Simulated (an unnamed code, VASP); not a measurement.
One calculation of Mg, two programs

INCAR

```
ALGO     = Normal         # electronic algorithm
EDIFF    = 1E-7           # SCF threshold, eV
EDIFFG   = -0.01          # ionic threshold
ENCUT    = 600            # plane-wave cutoff, eV
GGA      = RP             # functional
IBRION   = 2              # ionic algorithm
ISIF     = 3              # what is computed and relaxed
ISMEAR   = 1              # smearing method
IVDW     = 12             # dispersion correction
LASPH    = T              # aspherical terms in the spheres
LCHARG   = F              # write CHGCAR
LREAL    = F              # projectors in reciprocal space
LWAVE    = F              # write WAVECAR
NELM     = 60             # most SCF steps
NSW      = 80             # ionic steps
PREC     = Accurate       # precision mode
SIGMA    = 0.2            # smearing width, eV
```

Contents of KPOINTS:

```
k-points
0
Gamma
  11 11 11
```

File POSCAR:

```
Mg
1.0
   -1.7727644967      1.7727644967      1.7727644967
    1.7727644967     -1.7727644967      1.7727644967
    1.7727644967      1.7727644967     -1.7727644967
Mg
1
Direct
    0.0000000000      0.0000000000      0.0000000000
```

input.yaml

```yaml
crystal:
  lattice:
    - [-1.7727644967, 1.7727644967, 1.7727644967]
    - [1.7727644967, -1.7727644967, 1.7727644967]
    - [1.7727644967, 1.7727644967, -1.7727644967]
  atoms:
    - { symbol: Mg, position: [0.0, 0.0, 0.0] }
kpoints:
  mp_grid: { grid: [11, 11, 11] }
scf:
  occupations: { method: methfessel_paxton, width: 0.2 }
hamiltonian:
  xc: rpbe
  dispersion: d3bj
  pseudopotentials: { kind: all_electron, lapw: { basis_error: 0.001 } }
output:
  forces: true
  stress: true
relax:
  f_tol: 0.01
  max_steps: 60
  cell: {}
```

Alike in both runs: task relaxation of cell and atoms; functional RPBE; dispersion D3(BJ); k mesh 11 × 11 × 11; occupations methfessel-paxton of order 1, width 0.2 eV; no spin polarisation.

|  | VASP | unnamed code |
| --- | --- | --- |
| version | VASP 6.6.1 | unnamed code |
| potentials or method | VASP PAW PBE potentials, release 64 (Mg), cutoff 600 eV | all-electron LAPW, scalar-relativistic |

```tsv
	VASP	unnamed code	unnamed code less VASP
relaxed volume (Å³/atom)	16.59	16.58	-0.010
relaxed cell length with the largest relative difference (Å)	2.783	2.782	-0.0006
```

VASP's potentials were made for PBE, not for RPBE. The unnamed code ran all-electron here, and VASP with PAW potentials.

Noted on VASP's run: the volume moved by over 15 %. Noted on the unnamed code's run: the volume moved by over 15 %.

Cost of the runs:

- unnamed code: 4.6 s of wall time on 1 thread of an Arm Neoverse V2, started by `dft run input.yaml --threads 1 --pin off --max-ram 3072MiB --backend cpu --events-out ev --progress --plain --runs-dir out`.

Each run was timed once on a host shared with other jobs, which can slow it. The unnamed code's time covers its whole relaxation, of 6 steps. The unnamed code was a development build. These times show the scale of the cost.
